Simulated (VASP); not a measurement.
# CsCrAuS2 (Cmme) in VASP: single point with PBE

Aim: the single point of CsCrAuS2 with PBE.

Everything below comes from runs of VASP 6.6.1. Logs are shortened: lines on timing, memory, paths and dates and some standing lists are left out, and cuts for length are marked.

### 1 The cell of the first run

The structure is orthorhombic, space group Cmme (No. 67). The conventional cell has a = 6.442 Å, b = 13.754 Å, c = 5.908 Å, α = 90.00°, β = 90.00°, γ = 90.00°. Within 3.4 Å of Cr (site symmetry 222) lie 4 S at 2.53 Å and 2 Cr at 3.22 Å and 4 Au at 3.36 Å. Within 3.0 Å of Au (site symmetry 2/m) lie 2 S at 2.27 Å. S (site symmetry m) has 1 Au at 2.27 Å and 2 Cr at 2.53 Å within 3.0 Å. Cs (site symmetry mm2) has 8 S at 3.46 to 3.78 Å and 2 Au at 3.69 Å and 4 Cr at 4.12 Å and 4 Cs at 4.20 to 4.55 Å within 4.6 Å.

### 2 Single point, PBE

POSCAR

```
CsCrAuS2
1.0
    6.4422380000      0.0000000000      0.0000000000
    3.2211190000     -6.8769200000      0.0000000000
    0.0000000000      0.0000000000     -5.9075460000
Cr Au S Cs
2 2 4 2
Direct
    0.7500000000      0.0000000000      0.5000000000
    0.2500000000      0.0000000000      0.5000000000
    0.5000000000      0.0000000000      0.0000000000
    0.0000000000      0.0000000000      0.0000000000
    0.6087000000      0.7826000000      0.7119000000
    0.8913000000      0.2174000000      0.7119000000
    0.3913000000      0.2174000000      0.2881000000
    0.1087000000      0.7826000000      0.2881000000
    0.2500000000      0.5000000000      0.7719000000
    0.7500000000      0.5000000000      0.2281000000
```

INCAR.step1

```
PREC = Accurate ; ENCUT = 400
EDIFF = 1E-6 ; ISMEAR = -1
SIGMA = 0.1 ; LREAL = False
LASPH = True ; NELM = 120
ALGO = Normal ; ISIF = 2
LWAVE = False ; LCHARG = True
LMAXMIX = 4 ; GGA = PE
NBANDS = 55 ; GGA_COMPAT = False
NEDOS = 2001 ; LORBIT = 11
```

KPOINTS.step1

```
regular mesh
0
Gamma
  6 6 6
```

INCAR.step2

```
PREC = Accurate ; ENCUT = 400
EDIFF = 1E-6 ; ISMEAR = -5
SIGMA = 0.1 ; LREAL = False
LASPH = True ; NELM = 120
ALGO = Normal ; ISIF = 2
LWAVE = False ; LCHARG = False
LMAXMIX = 4 ; GGA = PE
LORBIT = 11 ; NBANDS = 55
NEDOS = 1001 ; ICHARG = 11
GGA_COMPAT = False
```

KPOINTS.step2

```
regular mesh
0
Gamma
  9 9 9
```

Potentials or basis: VASP PAW PBE potentials, release 64 (Cr_pv, Au, S, Cs_sv).

Command:

```sh
> cat potpaw_PBE.64/Cr_pv/POTCAR potpaw_PBE.64/Au/POTCAR potpaw_PBE.64/S/POTCAR potpaw_PBE.64/Cs_sv/POTCAR > POTCAR
> cp INCAR.step1 INCAR
> cp KPOINTS.step1 KPOINTS
> mpirun -np 1 vasp_std > vasp.out
> cp INCAR.step2 INCAR
> cp KPOINTS.step2 KPOINTS
> mpirun -np 1 vasp_std > vasp.out
```

OUTCAR:

```text
PREC = Accurate
   ENCUT = 400
   EDIFF = 1E-6
   ISMEAR = -5
   LREAL = False
   LASPH = True
   NELM = 120
   ISIF = 2
   GGA = PE
   LORBIT = 11
   ICHARG = 11

 ion  position               nearest neighbor table
   1  0.750  0.000  0.500-   5 2.53   6 2.53   7 2.53   8 2.53   3 3.36   4 3.36   3 3.36   4 3.36

   2  0.250  0.000  0.500-   5 2.53   6 2.53   7 2.53   8 2.53   3 3.36   4 3.36   3 3.36   4 3.36

   3  0.500  0.000  0.000-   5 2.27   7 2.27   4 3.22   4 3.22   1 3.36   1 3.36   2 3.36   2 3.36

   4  0.000  0.000  0.000-   6 2.27   8 2.27   3 3.22   3 3.22   1 3.36   1 3.36   2 3.36   2 3.36

   5  0.609  0.783  0.712-   3 2.27   2 2.53   1 2.53
   6  0.891  0.217  0.712-   4 2.27   2 2.53   1 2.53
   7  0.391  0.217  0.288-   3 2.27   2 2.53   1 2.53
   8  0.109  0.783  0.288-   4 2.27   2 2.53   1 2.53
   9  0.250  0.500  0.772-
  10  0.750  0.500  0.228-

  LATTYP: Found a base centered orthorhombic cell.
 ALAT       =     6.4422380000
 B/A-ratio  =     2.1349475136
 C/A-ratio  =     0.9170021350

  Lattice vectors:

 A1 = (   3.2211190000,   6.8769200000,   0.0000000000)
 A2 = (   3.2211190000,  -6.8769200000,   0.0000000000)
 A3 = (   0.0000000000,   0.0000000000,  -5.9075460000)

Analysis of symmetry for initial positions (statically):
=====================================================================
 Subroutine PRICEL returns:
 Original cell was already a primitive cell.

 Routine SETGRP: Setting up the symmetry group for a
 base centered orthorhombic supercell.

 Subroutine GETGRP returns: Found  8 space group operations
 (whereof  4 operations were pure point group operations)
 out of a pool of  8 trial point group operations.

The static configuration has the point symmetry C_2h.
 The point group associated with its full space group is D_2h.

Analysis of symmetry for dynamics (positions and initial velocities):
=====================================================================
 Subroutine PRICEL returns:
 Original cell was already a primitive cell.

 Routine SETGRP: Setting up the symmetry group for a
 base centered orthorhombic supercell.

 Subroutine GETGRP returns: Found  8 space group operations
 (whereof  4 operations were pure point group operations)
 out of a pool of  8 trial point group operations.

The dynamic configuration has the point symmetry C_2h.
 The point group associated with its full space group is D_2h.

 Subroutine INISYM returns: Found  8 space group operations
 (whereof  4 operations are pure point group operations),
 and found     1 'primitive' translations

----------------------------------------------------------------------------------------

                                     Primitive cell

  volume of cell :     261.7206

  direct lattice vectors                    reciprocal lattice vectors
     6.442238000  0.000000000  0.000000000     0.155225560  0.072706968  0.000000000
     3.221119000 -6.876920000  0.000000000     0.000000000 -0.145413935  0.000000000
     0.000000000  0.000000000 -5.907546000     0.000000000  0.000000000 -0.169275026

  length of vectors
     6.442238000  7.593921010  5.907546000     0.171409678  0.145413935  0.169275026

  position of ions in fractional coordinates (direct lattice)
     0.750000000  0.000000000  0.500000000
     0.250000000  0.000000000  0.500000000
     0.500000000  0.000000000  0.000000000
     0.000000000  0.000000000  0.000000000
     0.608700000  0.782600000  0.711900000
     0.891300000  0.217400000  0.711900000
     0.391300000  0.217400000  0.288100000
     0.108700000  0.782600000  0.288100000
     0.250000000  0.500000000  0.771900000
     0.750000000  0.500000000  0.228100000

  ion indices of the primitive-cell ions
   primitive index   ion index
                 1           1
                 2           2
                 3           3
                 4           4
                 5           5
                 6           6
                 7           7
                 8           8
                 9           9
                10          10

----------------------------------------------------------------------------------------

 KPOINTS: regular mesh

Automatic generation of k-mesh.
 Grid dimensions read from file:
 generate k-points for:    9    9    9

 Generating k-lattice:

  Cartesian coordinates                     Fractional coordinates (reciprocal lattice)
     0.017247284  0.008078552  0.000000000     0.111111111  0.000000000  0.000000000
     0.000000000 -0.016157104  0.000000000     0.000000000  0.111111111  0.000000000
     0.000000000  0.000000000 -0.018808336     0.000000000  0.000000000  0.111111111

  Length of vectors
     0.019045520  0.016157104  0.018808336

  Shift w.r.t. Gamma in fractional coordinates (k-lattice)
     0.000000000  0.000000000  0.000000000

 TETIRR: Found   1769 inequivalent tetrahedra from     4374

 Subroutine IBZKPT returns following result:
 ===========================================

 Found    125 irreducible k-points:

 Following reciprocal coordinates:
            Coordinates               Weight
  0.000000  0.000000  0.000000      1.000000
  0.111111  0.000000  0.000000      4.000000
  0.222222  0.000000  0.000000      4.000000
  0.333333  0.000000  0.000000      4.000000
  0.444444  0.000000  0.000000      4.000000
  0.000000  0.111111  0.000000      2.000000
[... 16 lines left out ...]
 -0.111111  0.333333  0.000000      4.000000
  0.000000  0.444444  0.000000      2.000000
 [... further k-points ...]
   k-points           NKPTS =    125   k-points in BZ     NKDIM =    125   number of bands    NBANDS=     55
   number of dos      NEDOS =   1001   number of ions     NIONS =     10
   total plane-waves  NPLWV =  84000
   dimension x,y,z NGX =    42 NGY =   50 NGZ =   40
   dimension x,y,z NGXF=    84 NGYF=  100 NGZF=   80
   ions per type =               2   2   4   2
   NGX,Y,Z   is equivalent  to a cutoff of  10.84, 10.95, 11.26 a.u.
   NGXF,Y,Z  is equivalent  to a cutoff of  21.68, 21.89, 22.51 a.u.
 SYSTEM =  unknown system
   PREC   = accura    normal or accurate (medium, high low for compatibility)
   ISTART =      0    job   : 0-new  1-cont  2-samecut
   ICHARG =     11    charge: 1-file 2-atom 10-const
   ISPIN  =      1    spin polarized calculation?
   LNONCOLLINEAR =      F non collinear calculations
   LSORBIT =      F    spin-orbit coupling
   LASPH  =      T    aspherical Exc in radial PAW
   ENCUT  =  400.0 eV  29.40 Ry    5.42 a.u.  10.51 12.38  9.63*2*pi/ulx,y,z
   NELM   =    120;   NELMIN=  2; NELMDL=  0     # of ELM steps
   EDIFF  = 0.1E-05   stopping-criterion for ELM
   LREAL  =      F    real-space projection
   EDIFFG = 0.1E-04   stopping-criterion for IOM
   NSW    =      0    number of steps for IOM
   IBRION =     -1    ionic relax: 0-MD 1-quasi-New 2-CG
   NFREE  =      0    steps in history (QN), initial steepest desc. (CG)
   ISIF   =      2    stress and relaxation
   ISYM   =      2    0-nonsym 1-usesym 2-fastsym
   POTIM  = 0.5000    time-step for ionic-motion
   TEBEG  =    0.0;   TEEND  =   0.0 temperature during run
   PSTRESS=    0.0 pullay stress
   NELECT =      88.0000    total number of electrons
   NUPDOWN=      -1.0000    fix difference up-down
   EMIN   =  10.00;   EMAX   =-10.00  energy-range for DOS
   EFERMI =   0.00;   METHOD = LEGACY
   ISMEAR =    -5;   SIGMA  =   0.10  broadening in eV -4-tet -1-fermi 0-gaus
   EFERMI_NEDOS =   21; number of points for ismear=-14 and -15
   IALGO  =     38    algorithm
   IMIX   =      4    mixing-type and parameters
     AMIX     =   0.40;   BMIX     =  1.00
     AMIX_MAG =   1.60;   BMIX_MAG =  1.00
  volume/ion in A,a.u.               =      26.17       176.62
  Fermi-wavevector in a.u.,A,eV,Ry     =   1.138387  2.151239 17.632117  1.295924
  Thomas-Fermi vector in A             =   2.275091
   LORBIT       =     11    0 simple, 1 ext, 2 COOP (PROOUT), +10 PAW based schemes
   GGA     = PE    functional components
   LHFCALC =     F    Hartree Fock is set to
   AEXX    =    0.0000 exact exchange contribution
   IVDW    =     0    specifies the selected vdW correction
   LEPSILON=     F    determine dielectric tensor
   LRPA    =     F    only Hartree local field effects (RPA)
 non-spin polarized calculation
 Fermi weights with tetrahedron method with Bloechl corrections
  energy-cutoff  :      400.00
  volume of cell :      261.72
 maximum number of plane-waves:      4787
 NGX is ok and might be reduce to    42

 number of electron      87.9999964 magnetization

 Free energy of the ion-electron system (eV)
  ---------------------------------------------------
  ext. energy  EPLUGINS =         0.00000000
  ---------------------------------------------------
  free energy    TOTEN  =       -46.64829401 eV

  energy without entropy =      -46.64829401  energy(sigma->0) =      -46.64829401

 E-fermi :   4.4812     XC(G=0):  -9.3304

 val. band max:        4.4827029421   @ k =  -0.3333   0.3333   0.3333
 cond. band min:       4.4661340288   @ k =   0.3333   0.1111   0.1111
 fundamental gap:     -0.0165689133
 Fermi energy:         4.4811719206

 k-point     1 :       0.0000    0.0000    0.0000
  band No.  band energies     occupation
      1     -38.8954      2.00000
      2     -38.8513      2.00000
      3     -38.7326      2.00000
      4     -38.7281      2.00000
      5     -38.7182      2.00000
      6     -38.7139      2.00000
[... 47 lines left out ...]
     54       7.4194      0.00000
[... 1333 lines left out ...]
     54       7.4616      0.00000
     55       7.8926      0.00000

 [... further k-points ...]

------------------------ aborting loop because EDIFF is reached ----------------------------------------

  FORCE on cell =-STRESS in cart. coord.  units (eV):
  Direction    XX          YY          ZZ          XY          YZ          ZX
  --------------------------------------------------------------------------------------
  -------------------------------------------------------------------------------------
  Total      -16.8427316     -4.0615989     -7.5656550      0.0000000     -0.0000000      0.0000000
  in kB     -103.1063141    -24.8639296    -46.3147440      0.0000000     -0.0000000      0.0000000
  external PRESSURE =     -58.0949959 kB  Pullay stress =       0.0000000 kB

 VOLUME and BASIS-vectors are now :
 -----------------------------------------------------------------------------
  energy-cutoff  :      400.00
  volume of cell :      261.72
      direct lattice vectors                 reciprocal lattice vectors
     6.442238000  0.000000000  0.000000000     0.155225560  0.072706968  0.000000000
     3.221119000 -6.876920000  0.000000000     0.000000000 -0.145413935  0.000000000
     0.000000000  0.000000000 -5.907546000     0.000000000  0.000000000 -0.169275026

 POSITION                                       TOTAL-FORCE (eV/Angst)
 -----------------------------------------------------------------------------------
      4.83168      0.00000     -2.95377        -0.000000      0.000000     -0.000000
      1.61056      0.00000     -2.95377         0.000000     -0.000000     -0.000000
      3.22112      0.00000      0.00000         0.000000      0.000000     -0.000000
      0.00000      0.00000      0.00000         0.000000      0.000000     -0.000000
      6.44224     -5.38188     -4.20558        -0.000000     -0.765006      1.906714
      6.44224     -1.49504     -4.20558         0.000000      0.765006      1.906714
      3.22112     -1.49504     -1.70196         0.000000      0.765006     -1.906714
      3.22112     -5.38188     -1.70196        -0.000000     -0.765006     -1.906714
      3.22112     -3.43846     -4.56003        -0.000000      0.000000      0.063073
      6.44224     -3.43846     -1.34751        -0.000000     -0.000000     -0.063073
 -----------------------------------------------------------------------------------
    total drift:                                0.000000      0.000000      0.000000

  FREE ENERGIE OF THE ION-ELECTRON SYSTEM (eV)
  ---------------------------------------------------
  free  energy   TOTEN  =       -46.6482940077 eV

  energy  without entropy=      -46.6482940077  energy(sigma->0) =      -46.64829401

 total charge

# of ion       s       p       d       tot
------------------------------------------
    1        0.224   6.151   4.063  10.437
    2        0.224   6.151   4.063  10.437
    3        0.645   0.368   8.742   9.755
    4        0.645   0.368   8.742   9.755
    5        1.331   2.344   0.000   3.675
    6        1.331   2.344   0.000   3.675
    7        1.331   2.344   0.000   3.675
    8        1.331   2.344   0.000   3.675
    9        1.845   4.701   0.041   6.587
   10        1.845   4.701   0.041   6.587
--------------------------------------------------
tot         10.750  31.815  25.691  68.257
```

It took 42 min on 1 thread of Intel Xeon 8259CL, shared host; peak memory 1 GiB.

What came out:

```
Valence electrons inside the program's atomic spheres : Cr 10.44; Au 9.76; S 3.67; Cs 6.59
```

Levels at points of the mesh, in eV from the Fermi level:
```tsv
k point	band 41	band 42	band 43	band 44	band 45	band 46	band 47	band 48
(0.00, 0.00, 0.00)	-0.80	-0.66	-0.40	0.07	0.13	0.23	0.34	0.37
```

Caveat: spin-orbit coupling is left out, which moves the levels of the heavy elements; the run has no spin polarisation. Spin polarisation is off, so any magnetic state and its effect on volume and gap are missing.
